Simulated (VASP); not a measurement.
Crystal: ZnAu.

```
Zn Au
1.0
     2.95098    0.00000    0.00000
    -1.47549    2.55562    0.00000
     0.00000    0.00000    4.39190
Zn Au
1 1
Cartesian
  1.4755 0.8519 0.0000
  0.0000 0.0000 2.1959
```

| Item | Value |
| --- | --- |
| Program | VASP 6.6.1 |
| Task | relaxation of cell and atoms |
| Functional | PBE |
| Potentials or basis | VASP PAW PBE potentials, release 64 (Zn, Au) |
| Cutoff | 600 eV |
| k mesh | 24 × 24 × 12 |
| Occupations | gaussian, width 0.1 eV |
| Spin | no spin polarisation |

At the start: pressure -0.4 GPa; volume 16.56 Å³/atom.

Task: How do energy, volume and symmetry change on relaxing?

Result: Over 9 steps the energy falls by 4.9 meV/atom and the volume is 16.66 Å³/atom (+0.6 %); space group P-6m2 (No. 187, to 0.1 Å) before and after.

Step by step:
| step | energy change (eV) | largest force (eV/Å) | pressure (GPa) | volume (Å³) |
| --- | --- | --- | --- | --- |
| 1 | 0.0000 | 0.0000 | -0.42 | 33.12 |
| 2 | -0.0038 | 0.0000 | 0.42 | 32.91 |
| 3 | -0.0049 | 0.0000 | 1.20 | 32.73 |
| 4 | -0.0074 | 0.0000 | 0.47 | 32.95 |
| 5 | -0.0086 | 0.0000 | 0.24 | 33.12 |
| 6 | -0.0091 | 0.0000 | -0.64 | 33.47 |
| 7 | -0.0092 | 0.0000 | -0.48 | 33.41 |
| 8 | -0.0097 | 0.0000 | -0.26 | 33.35 |
| 9 | -0.0098 | 0.0000 | -0.03 | 33.33 |

Final structure:
```cif
data_structure
_symmetry_space_group_name_H-M 'P 1'
_symmetry_Int_Tables_number 1
_cell_length_a 3.0241
_cell_length_b 3.0241
_cell_length_c 4.2080
_cell_angle_alpha 90.000
_cell_angle_beta 90.000
_cell_angle_gamma 120.000
_cell_volume 33.33
loop_
_atom_site_label
_atom_site_type_symbol
_atom_site_fract_x
_atom_site_fract_y
_atom_site_fract_z
_atom_site_occupancy
Zn1 Zn 0.66667 0.33333 0.00000 1
Au1 Au 0.00000 0.00000 0.50000 1
```

Time and hardware: the PBE cell relaxation behind this (2 atoms in its input) took 7.7 min of wall time on one MPI rank of Intel Xeon 6975P-C (Granite Rapids). The command was `mpirun -np 1 vasp_std > vasp.out`. The host was shared, so the time is rough.
